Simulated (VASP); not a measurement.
# Mo18S35F (a cell with a defect) in VASP: single point with PBE

Aim: the single point of Mo18S35F (a cell with a defect) with PBE.

All numbers are computed with VASP 6.6.1; they aren't measurements. Logs are shortened: lines on timing, memory, paths and dates and some standing lists are left out, and cuts for length are marked.

## Step 1: The cell of the first run

The cell holds a defect, 54 atoms: a = 9.507 Å, b = 9.507 Å, c = 12.324 Å, α = 90.00°, β = 90.00°, γ = 120.00°.

## Step 2: Single point, PBE

INCAR

```
SYSTEM = Mo18S35F
ALGO = Normal
EDIFF = 1E-6
ENCUT = 520
GGA = PE
ISIF = 2
ISMEAR = -1
LASPH = .True.
LCHARG = .False.
LREAL = Auto
LUSENCCL = .False.
LWAVE = .False.
NBANDS = 268
NELECT = 468.0
NELM = 80
PREC = Accurate
SIGMA = 0.01
```

KPOINTS

```
k-points
0
Gamma
  3 3 2
  0 0 0
```

POSCAR

```
Mo18S35F
1.0
    9.5070000000      0.0000000000      0.0000000000
   -4.7535000000      8.2333035138      0.0000000000
    0.0000000000      0.0000000000     12.3240000000
Mo F S
18 1 35
Direct
    0.1111111111      0.2222222222      0.2498660064
    0.1111325192      0.5554744084      0.2502297000
    0.1111325192      0.8889914441      0.2502297000
    0.4443418892      0.2222008141      0.2502297000
    0.4443418892      0.5554744084      0.2502297000
    0.4444444444      0.8888888889      0.2503814125
    0.7778589249      0.2222008141      0.2502297000
    0.7777777778      0.5555555556      0.2502072223
    0.7778589249      0.8889914441      0.2502297000
    0.2219628539      0.1113704794      0.7500490374
    0.2219628539      0.4439257078      0.7500490374
    0.2223526456      0.7778429895      0.7469842911
    0.5554903438      0.1109806877      0.7469842911
    0.5531717240      0.4432525287      0.7496822438
    0.5554903438      0.7778429895      0.7469842911
    0.8894076256      0.1113704794      0.7500490374
    0.8900808047      0.4432525287      0.7496822438
    0.8900808047      0.7801616093      0.7496822438
    0.1111111111      0.2222222222      0.6475253877
    0.1111612776      0.5526563366      0.6221232649
    0.1111612776      0.8918382743      0.6221232649
    0.4414950590      0.2221720558      0.6221232649
    0.4414950590      0.5526563366      0.6221232649
    0.4444444444      0.8888888889      0.6200540788
    0.7806769968      0.2221720558      0.6221232649
    0.7777777778      0.5555555556      0.6235720480
    0.7806769968      0.8918382743      0.6221232649
    0.2223053533      0.1110279800      0.1233847376
    0.2223053533      0.4446107067      0.1233847376
    0.2223280460      0.7778306896      0.1236512724
    0.5555026437      0.1110052874      0.1236512724
    0.5555074433      0.4444203883      0.1235033929
    0.5555026437      0.7778306896      0.1236512724
    0.8887226267      0.1110279800      0.1233847376
    0.8889129450      0.4444203883      0.1235033929
    0.8889129450      0.7778258900      0.1235033929
    0.1111111111      0.2222222222      0.8764113969
    0.1143692572      0.5570690893      0.8757288743
    0.1143692572      0.8906335013      0.8757288743
    0.4426998321      0.2189640761      0.8757288743
    0.4426998321      0.5570690893      0.8757288743
    0.4444444444      0.8888888889      0.8740169039
    0.7762642440      0.2189640761      0.8757288743
    0.7777777778      0.5555555556      0.8758493473
    0.7762642440      0.8906335013      0.8757288743
    0.2219551636      0.1113781697      0.3768232694
    0.2219551636      0.4439103272      0.3768232694
    0.2220955282      0.7777144308      0.3769215436
    0.5556189026      0.1112378051      0.3769215436
    0.5554431111      0.4443882222      0.3768752654
    0.5556189026      0.7777144308      0.3769215436
    0.8894230061      0.1113781697      0.3768232694
    0.8889451111      0.4443882222      0.3768752654
    0.8889451111      0.7778902223      0.3768752654
```

Potentials or basis: VASP PAW PBE potentials, release 64 (Mo_sv, F, S).

Launch:

```
$ cat potpaw_PBE.64/Mo_sv/POTCAR potpaw_PBE.64/F/POTCAR potpaw_PBE.64/S/POTCAR > POTCAR
$ mpirun -np 1 vasp_std > vasp.out
```

OUTCAR:

```text
SYSTEM = Mo18S35F
   EDIFF = 1E-6
   ENCUT = 520
   GGA = PE
   ISIF = 2
   ISMEAR = -1
   LASPH = .True.
   LREAL = Auto
   NELECT = 468.0
   NELM = 80
   PREC = Accurate

 ion  position               nearest neighbor table
   1  0.111  0.222  0.250-  52 2.40  46 2.40  47 2.40  34 2.40  28 2.40  29 2.40   7 3.17   4 3.17
                             5 3.17   3 3.17   9 3.17   2 3.17
   2  0.111  0.555  0.250-  53 2.40  30 2.41  29 2.41  48 2.41  47 2.41  35 2.41   5 3.17   1 3.17
                             7 3.17   6 3.17   8 3.17   3 3.17
   3  0.111  0.889  0.250-  54 2.40  30 2.41  28 2.41  48 2.41  46 2.41  36 2.41   4 3.17   1 3.17
                             9 3.17   6 3.17   8 3.17   2 3.17
   4  0.444  0.222  0.250-  50 2.40  31 2.41  28 2.41  49 2.41  46 2.41  32 2.41   3 3.17   1 3.17
                             5 3.17   6 3.17   8 3.17   7 3.17
   5  0.444  0.555  0.250-  50 2.40  33 2.41  29 2.41  51 2.41  47 2.41  32 2.41   2 3.17   1 3.17
                             4 3.17   6 3.17   8 3.17   9 3.17
   6  0.444  0.889  0.250-  48 2.40  49 2.40  51 2.40  30 2.40  31 2.40  33 2.40   3 3.17   4 3.17
                             2 3.17   7 3.17   9 3.17   5 3.17
   7  0.778  0.222  0.250-  53 2.40  31 2.41  34 2.41  49 2.41  52 2.41  35 2.41   9 3.17   1 3.17
                             2 3.17   6 3.17   8 3.17   4 3.17
   8  0.778  0.556  0.250-  36 2.41  32 2.41  35 2.41  50 2.41  53 2.41  54 2.41   9 3.17   3 3.17
                             2 3.17   5 3.17   4 3.17   7 3.17
   9  0.778  0.889  0.250-  54 2.40  33 2.41  34 2.41  51 2.41  52 2.41  36 2.41   7 3.17   1 3.17
[... 53 lines left out ...]
  53  0.889  0.444  0.377-   2 2.40   7 2.40   8 2.41
  54  0.889  0.778  0.377-   9 2.40   3 2.40   8 2.41

  LATTYP: Found a hexagonal cell.
 ALAT       =     9.5070000000
 C/A-ratio  =     1.2963079836

  Lattice vectors:

 A1 = (   9.5070000000,   0.0000000000,   0.0000000000)
 A2 = (  -4.7535000000,   8.2333035138,   0.0000000000)
 A3 = (   0.0000000000,   0.0000000000,  12.3240000000)

Analysis of symmetry for initial positions (statically):
=====================================================================
 Subroutine PRICEL returns:
 Original cell was already a primitive cell.

 Routine SETGRP: Setting up the symmetry group for a
 hexagonal supercell.

 Subroutine GETGRP returns: Found  6 space group operations
 (whereof  2 operations were pure point group operations)
 out of a pool of 24 trial point group operations.

The static configuration has the point symmetry C_1h.
 The point group associated with its full space group is C_3v.

Analysis of symmetry for dynamics (positions and initial velocities):
=====================================================================
 Subroutine PRICEL returns:
 Original cell was already a primitive cell.

 Routine SETGRP: Setting up the symmetry group for a
 hexagonal supercell.

 Subroutine GETGRP returns: Found  6 space group operations
 (whereof  2 operations were pure point group operations)
 out of a pool of 24 trial point group operations.

The dynamic configuration has the point symmetry C_1h.
 The point group associated with its full space group is C_3v.

 Subroutine INISYM returns: Found  6 space group operations
 (whereof  2 operations are pure point group operations),
 and found     1 'primitive' translations

----------------------------------------------------------------------------------------

                                     Primitive cell

  volume of cell :     964.6490

  direct lattice vectors                    reciprocal lattice vectors
     9.507000000  0.000000000  0.000000000     0.105185653  0.060728965 -0.000000000
    -4.753500000  8.233303514  0.000000000     0.000000000  0.121457930  0.000000000
     0.000000000  0.000000000 12.324000000     0.000000000 -0.000000000  0.081142486

  length of vectors
     9.507000000  9.507000000 12.324000000     0.121457930  0.121457930  0.081142486

  position of ions in fractional coordinates (direct lattice)
     0.111111111  0.222222222  0.249866006
     0.111132519  0.555474408  0.250229700
     0.111132519  0.888991444  0.250229700
     0.444341889  0.222200814  0.250229700
     0.444341889  0.555474408  0.250229700
     0.444444444  0.888888889  0.250381412
[... 46 lines left out ...]
     0.888945111  0.444388222  0.376875265
     0.888945111  0.777890222  0.376875265

  ion indices of the primitive-cell ions
   primitive index   ion index
                 1           1
                 2           2
                 3           3
                 4           4
                 5           5
                 6           6
[... 46 lines left out ...]
                53          53
                54          54

----------------------------------------------------------------------------------------

 KPOINTS: k-points

Automatic generation of k-mesh.
 Grid dimensions read from file:
 generate k-points for:    3    3    2

 Generating k-lattice:

  Cartesian coordinates                     Fractional coordinates (reciprocal lattice)
     0.035061884  0.020242988 -0.000000000     0.333333333 -0.000000000  0.000000000
     0.000000000  0.040485977  0.000000000     0.000000000  0.333333333  0.000000000
     0.000000000 -0.000000000  0.040571243     0.000000000  0.000000000  0.500000000

  Length of vectors
     0.040485977  0.040485977  0.040571243

  Shift w.r.t. Gamma in fractional coordinates (k-lattice)
     0.000000000  0.000000000  0.000000000

 Subroutine IBZKPT returns following result:
 ===========================================

 Found      6 irreducible k-points:

 Following reciprocal coordinates:
            Coordinates               Weight
  0.000000  0.000000  0.000000      1.000000
  0.333333  0.000000  0.000000      6.000000
  0.333333  0.333333  0.000000      2.000000
  0.000000  0.000000  0.500000      1.000000
  0.333333  0.000000  0.500000      6.000000
  0.333333  0.333333  0.500000      2.000000
   k-points           NKPTS =      6   k-points in BZ     NKDIM =      6   number of bands    NBANDS=    268
   number of dos      NEDOS =    301   number of ions     NIONS =     54
   total plane-waves  NPLWV = 497664
   dimension x,y,z NGX =    72 NGY =   72 NGZ =   96
   dimension x,y,z NGXF=   144 NGYF=  144 NGZF=  192
   ions per type =              18   1  35
   NGX,Y,Z   is equivalent  to a cutoff of  12.59, 12.59, 12.95 a.u.
   NGXF,Y,Z  is equivalent  to a cutoff of  25.18, 25.18, 25.90 a.u.
 SYSTEM =  Mo18S35F
   PREC   = accura    normal or accurate (medium, high low for compatibility)
   ISTART =      0    job   : 0-new  1-cont  2-samecut
   ICHARG =      2    charge: 1-file 2-atom 10-const
   ISPIN  =      1    spin polarized calculation?
   LNONCOLLINEAR =      F non collinear calculations
   LSORBIT =      F    spin-orbit coupling
   LASPH  =      T    aspherical Exc in radial PAW
   ENCUT  =  520.0 eV  38.22 Ry    6.18 a.u.  17.68 17.68 22.91*2*pi/ulx,y,z
   NELM   =     80;   NELMIN=  2; NELMDL= -5     # of ELM steps
   EDIFF  = 0.1E-05   stopping-criterion for ELM
   LREAL  =      T    real-space projection
   EDIFFG = 0.1E-04   stopping-criterion for IOM
   NSW    =      0    number of steps for IOM
   IBRION =     -1    ionic relax: 0-MD 1-quasi-New 2-CG
   NFREE  =      0    steps in history (QN), initial steepest desc. (CG)
   ISIF   =      2    stress and relaxation
   ISYM   =      2    0-nonsym 1-usesym 2-fastsym
   POTIM  = 0.5000    time-step for ionic-motion
   TEBEG  =    0.0;   TEEND  =   0.0 temperature during run
   PSTRESS=    0.0 pullay stress
   NELECT =     468.0000    total number of electrons
   NUPDOWN=      -1.0000    fix difference up-down
   EMIN   =  10.00;   EMAX   =-10.00  energy-range for DOS
   EFERMI =   0.00;   METHOD = LEGACY
   ISMEAR =    -1;   SIGMA  =   0.01  broadening in eV -4-tet -1-fermi 0-gaus
   EFERMI_NEDOS =   21; number of points for ismear=-14 and -15
   IALGO  =     38    algorithm
   IMIX   =      4    mixing-type and parameters
     AMIX     =   0.40;   BMIX     =  1.00
     AMIX_MAG =   1.60;   BMIX_MAG =  1.00
  volume/ion in A,a.u.               =      17.86       120.55
  Fermi-wavevector in a.u.,A,eV,Ry     =   1.286373  2.430893 22.514325  1.654756
  Thomas-Fermi vector in A             =   2.418452
   LORBIT       =      0    0 simple, 1 ext, 2 COOP (PROOUT), +10 PAW based schemes
   GGA     = PE    functional components
   LHFCALC =     F    Hartree Fock is set to
   AEXX    =    0.0000 exact exchange contribution
   IVDW    =     0    specifies the selected vdW correction
   LEPSILON=     F    determine dielectric tensor
   LRPA    =     F    only Hartree local field effects (RPA)
 non-spin polarized calculation
  energy-cutoff  :      520.00
  volume of cell :      964.65
 maximum number of plane-waves:     26110
 NGX is ok and might be reduce to    72
   NGX = 35   NGY = 35   NGZ = 45

 number of electron     467.9999971 magnetization

 Free energy of the ion-electron system (eV)
  ---------------------------------------------------
  ext. energy  EPLUGINS =         0.00000000
  ---------------------------------------------------
  free energy    TOTEN  =      -398.62089912 eV

  energy without entropy =     -398.62089912  energy(sigma->0) =     -398.62089912

 E-fermi :   7.6664     XC(G=0): -10.7442

 val. band max:        7.3683225264   @ k =   0.0000   0.0000   0.0000
 cond. band min:       7.8950299257   @ k =   0.0000   0.0000   0.5000
 fundamental gap:      0.5267073994
 Fermi energy:         7.6663821304

 k-point     1 :       0.0000    0.0000    0.0000
  band No.  band energies     occupation
      1     -54.6641      2.00000
      2     -54.6481      2.00000
      3     -54.6481      2.00000
      4     -54.4027      2.00000
      5     -54.3849      2.00000
      6     -54.3849      2.00000
[... 1483 lines left out ...]
    245       8.7997      0.00000
    246       8.8510      0.00000
 [bands above 246 left out]

------------------------ aborting loop because EDIFF is reached ----------------------------------------

  FORCE on cell =-STRESS in cart. coord.  units (eV):
  Direction    XX          YY          ZZ          XY          YZ          ZX
  --------------------------------------------------------------------------------------
  -------------------------------------------------------------------------------------
  Total       -4.8788970     -4.8788970      1.6779233      0.0000000      0.0000000     -0.0000000
  in kB       -8.1033187     -8.1033187      2.7868486      0.0000000      0.0000000     -0.0000000
  external PRESSURE =      -4.4732630 kB  Pullay stress =       0.0000000 kB

 VOLUME and BASIS-vectors are now :
 -----------------------------------------------------------------------------
  energy-cutoff  :      520.00
  volume of cell :      964.65
      direct lattice vectors                 reciprocal lattice vectors
     9.507000000  0.000000000  0.000000000     0.105185653  0.060728965 -0.000000000
    -4.753500000  8.233303514  0.000000000     0.000000000  0.121457930  0.000000000
     0.000000000  0.000000000 12.324000000     0.000000000 -0.000000000  0.081142486

 POSITION                                       TOTAL-FORCE (eV/Angst)
 -----------------------------------------------------------------------------------
      0.00000      1.82962      3.07935        -0.000000      0.000000      0.000635
     -1.58391      4.57339      3.08383         0.000312     -0.000106      0.000429
     -3.16928      7.31934      3.08383         0.000064      0.000323      0.000429
      3.16813      1.82945      3.08383        -0.000248     -0.000217      0.000429
      1.58391      4.57339      3.08383        -0.000312     -0.000106      0.000429
     -0.00000      7.31849      3.08570        -0.000000      0.000000     -0.000196
[... 46 lines left out ...]
      6.33880      3.65878      4.64461         0.000275     -0.000159     -0.012545
      4.75350      6.40461      4.64461        -0.000000      0.000317     -0.012545
 -----------------------------------------------------------------------------------
    total drift:                                0.000000     -0.000008     -0.015596

  FREE ENERGIE OF THE ION-ELECTRON SYSTEM (eV)
  ---------------------------------------------------
  free  energy   TOTEN  =      -398.6208991231 eV

  energy  without entropy=     -398.6208991231  energy(sigma->0) =     -398.62089912
```

Wall time 6.6 min (1 × NVIDIA H100 80GB with 1 thread of AMD EPYC 7R13 (Zen 3), shared host); peak memory 2.3 GiB.

What came out:

- Free energy: -398.6209 eV
- Largest force: 0.045 eV/Å

Forces on the atoms (eV/Å):
```
Mo   0.000  0.000  0.001
Mo   0.000  0.000  0.000
Mo   0.000  0.000  0.000
Mo   0.000  0.000  0.000
Mo   0.000  0.000  0.000
Mo   0.000  0.000  0.000
Mo   0.000  0.000  0.000
Mo   0.000  0.000  0.000
Mo   0.000  0.000  0.000
Mo   0.024 -0.014  0.021
Mo   0.000  0.028  0.021
Mo  -0.001  0.000  0.003
Mo   0.000  0.001  0.003
Mo   0.001  0.001  0.000
Mo   0.001  0.000  0.003
Mo  -0.024 -0.014  0.021
Mo  -0.001  0.001  0.000
Mo   0.000 -0.001  0.000
F    0.000  0.000 -0.045
S   -0.001  0.002  0.013
S    0.001 -0.002  0.013
S    0.002  0.000  0.013
S    0.001  0.002  0.013
S    0.000  0.000  0.011
S   -0.002  0.000  0.013
S    0.000  0.000  0.013
S   -0.001 -0.002  0.013
S    0.000  0.000  0.013
S    0.000  0.000  0.013
S    0.000  0.000  0.011
S    0.000  0.000  0.011
S    0.000  0.000  0.012
S    0.000  0.000  0.011
S    0.000  0.000  0.013
S    0.000  0.000  0.012
S    0.000  0.000  0.012
S    0.000  0.000 -0.008
S    0.004  0.001 -0.016
S    0.002  0.003 -0.016
S   -0.001 -0.004 -0.016
S   -0.004  0.001 -0.016
S    0.000  0.000 -0.018
S    0.001 -0.004 -0.016
S    0.000  0.000 -0.005
S   -0.002  0.003 -0.016
S    0.000  0.000 -0.012
S    0.000  0.000 -0.012
S   -0.001  0.000 -0.013
S    0.000  0.001 -0.013
S    0.000  0.000 -0.013
S    0.001  0.000 -0.013
S    0.000  0.000 -0.012
S    0.000  0.000 -0.013
S    0.000  0.000 -0.013
```

Levels at points of the mesh, in eV from the Fermi level:
| k point | band 230 | band 231 | band 232 | band 233 | band 234 | band 235 | band 236 | band 237 | band 238 | band 239 |
| --- | --- | --- | --- | --- | --- | --- | --- | --- | --- | --- |
| (0.00, 0.00, 0.00) | -1.32 | -1.32 | -0.74 | -0.74 | -0.30 | 0.23 | 0.23 | 0.58 | 0.62 | 0.62 |
| (0.00, 0.00, 0.50) | -1.32 | -0.76 | -0.76 | -0.76 | -0.44 | 0.23 | 0.23 | 0.60 | 0.62 | 0.62 |

Caveat: the cell carries a net charge on a neutralising background, which shifts energy and pressure; the cell is charged against a uniform background, so pressure and absolute levels hang on convention.
